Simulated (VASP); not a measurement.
Runs of VASP 6.6.1 on Fe. The structure is that of space group Fd-3m (No. 227), or close to it. The cells are those of the table. 

```csv
task,cell,k mesh,cutoff (eV),gap on the mesh (eV),pressure (GPa),relaxed volume (Å³/atom)
relaxation of cell and atoms,"relaxed from a = 3.360 Å, angles 60.0°, 2 atoms",6 × 6 × 6,600,none,-0.1,14.33
relaxation of cell and atoms,"relaxed from a = 3.446 Å, angles 60.0°, 2 atoms",14 × 14 × 14,600,none,-0.1,14.32
single point,"a = 3.446 Å, angles 60.0°, 2 atoms",14 × 14 × 14,520,none,-1.5,-
single point,"a = 3.446 Å, angles 60.0°, 2 atoms",6 × 6 × 6,520,none,(a),-
```

Alike in all rows: level PBE; potentials or basis VASP PAW PBE potentials, release 64 (Fe); no spin polarisation; smearing gaussian 0.1 eV.

Problem. Fill in the values left out.

Solution. (a) -1.4.

Caveats: some runs use coarse meshes; the run has no spin polarisation.

A gap of «none» marks levels without a gap at the run's occupations.

Wall-clock times with 2 atoms in the input: PBE single point (2 runs), 6.5 to 31 s each; PBE cell relaxation (2 runs), 15 to 68 s each. They ran on one MPI rank of Intel Xeon 6975P-C (Granite Rapids). This isn't a like-for-like benchmark. The hosts were shared with other jobs.
